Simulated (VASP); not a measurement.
## CmPd3: single point with PBE

Crystal: CmPd3.

```
CELL_PARAMETERS angstrom
4.19652 -0.02577 -0.01074
-0.02577 4.22808 0.01243
-0.01074 0.01243 4.19599
ATOMIC_POSITIONS crystal
Pd 0.97583 0.48739 0.48921
Pd 0.56826 0.95356 0.52716
Pd 0.53662 0.50499 0.98791
Cm 0.01620 0.00135 0.01209
```

| Property | Result |
| --- | --- |
| Program | VASP 6.6.1 |
| Task | single point |
| Functional | PBE |
| Potentials or basis | VASP PAW PBE potentials, release 64 (Pd, Cm) |
| Cutoff | 520 eV |
| k mesh | 4 × 4 × 4, shifted |
| Occupations | fermi-dirac, width 0.1 eV |
| Spin | collinear spin |
| Starting moments | [0.03, 0.04, 0.04, 7.25] μB |
| Dipole correction | no |
| Further INCAR settings | ALGO = Normal; EDIFF = 1e-06; NBANDS = 36 |

```json
{"Pressure": "-1.7 GPa", "Largest force": "1.774 eV/Å", "Net moment": "-0.46 μB per cell", "Site moments": "Pd +0.03, +0.04 (each value once); Cm -0.54 μB", "Valence electrons inside the program's atomic spheres": "Pd 9.42, 9.43, 9.40; Cm 16.38"}
```

Forces on the atoms (eV/Å):
```
Pd   1.274 -0.338  0.226
Pd  -1.380  0.959 -0.567
Pd  -0.686 -0.549  0.390
Cm   0.792 -0.072 -0.049
```

Stress tensor (GPa, compression positive):
```
-2.52 -1.66 -0.03
-1.66 -0.43 -1.01
-0.03 -1.01 -2.04
```

Levels at points of the mesh, in eV from the Fermi level:
Spin up:
```csv
k point,band 22,band 23,band 24,band 25,band 26,band 27
"(0.00, 0.12, 0.00)",-0.45,-0.28,-0.21,0.57,0.65,0.74
```
Spin down:
```
           k point  band 20  band 21  band 22  band 23  band 24  band 25  band 26  band 27  band 28  band 29
(0.00, 0.12, 0.00)    -0.89    -0.76    -0.63    -0.50    -0.15    -0.10     0.39     0.45     2.29     3.16
```

It took 20 min on 1 thread of AMD EPYC 7R13 Processor (Zen 3) (shared host), peak memory 0.29 GiB.

Caveat: the k points lie up to 0.37 Å⁻¹ apart; the magnetic or orbital state may not be the lowest; a moment this small can come from the mesh or the smearing; spin-orbit coupling is left out, which moves the levels of the heavy elements; forces of over 1 eV/Å act on the atoms, so gaps and moduli don't describe the material at rest.
